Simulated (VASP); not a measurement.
# RbAlF4: single point with r2SCAN

The system is RbAlF4, a slab with vacuum.

```
Rb Al F
1.0
     5.02930    0.00000    0.00000
    -0.27674    4.90831    0.00000
     0.00000    0.00000   21.92791
Rb Al F
2 2 8
Direct
  0.02621 0.48874 0.39465
  0.49073 0.99349 0.38763
  0.97640 0.94748 0.53008
  0.49781 0.45616 0.52823
  0.22592 0.67290 0.53224
  0.26569 0.18640 0.53386
  0.75273 0.22240 0.53328
  0.71551 0.73414 0.52589
  0.02466 0.94708 0.60722
  0.51697 0.46315 0.45495
  0.00591 0.97482 0.45287
  0.50230 0.45900 0.61237
```

```json
{"Program": "VASP 6.6.1", "Task": "single point", "Functional": "r2SCAN", "Potentials or basis": "VASP PAW PBE potentials, release 64 (Rb_sv, Al, F)", "Cutoff": "520 eV", "k mesh": "4 × 4 × 1, shifted", "Occupations": "fermi-dirac, width 0.1 eV", "Spin": "no spin polarisation"}
```

```yaml
Largest_force: 8.457 eV/Å
Band_gap_on_the_k_mesh: zero (bands 40 and 41 overlap by 0.02 eV)
```

Forces on the atoms (eV/Å):
```
Rb  -0.268 -0.170  1.133
Rb   0.281 -0.096  1.024
Al   2.987  1.889  5.008
Al  -1.066 -0.714  8.359
F   -0.847  0.421 -1.786
F   -0.405 -0.649 -1.609
F    0.790 -0.030 -1.120
F   -0.705 -0.420 -0.559
F   -0.714 -0.227  0.511
F   -0.193 -0.272 -6.388
F   -0.023  0.032 -3.485
F    0.162  0.234 -1.087
```

Levels at points of the mesh, in eV from the Fermi level:
```
           k point  band 37  band 38  band 39  band 40  band 41  band 42  band 43  band 44
(0.00, 0.12, 0.00)    -0.45    -0.35    -0.30    -0.23    -0.20     2.25     2.33     3.28
```

Wall time 44 min on 1 thread of Intel(R) Xeon(R) Platinum 8488C (Sapphire Rapids), on a shared host, peak memory 0.73 GiB.

Caveat: the PAW data sets were made with another functional, which shifts forces and pressure a little.
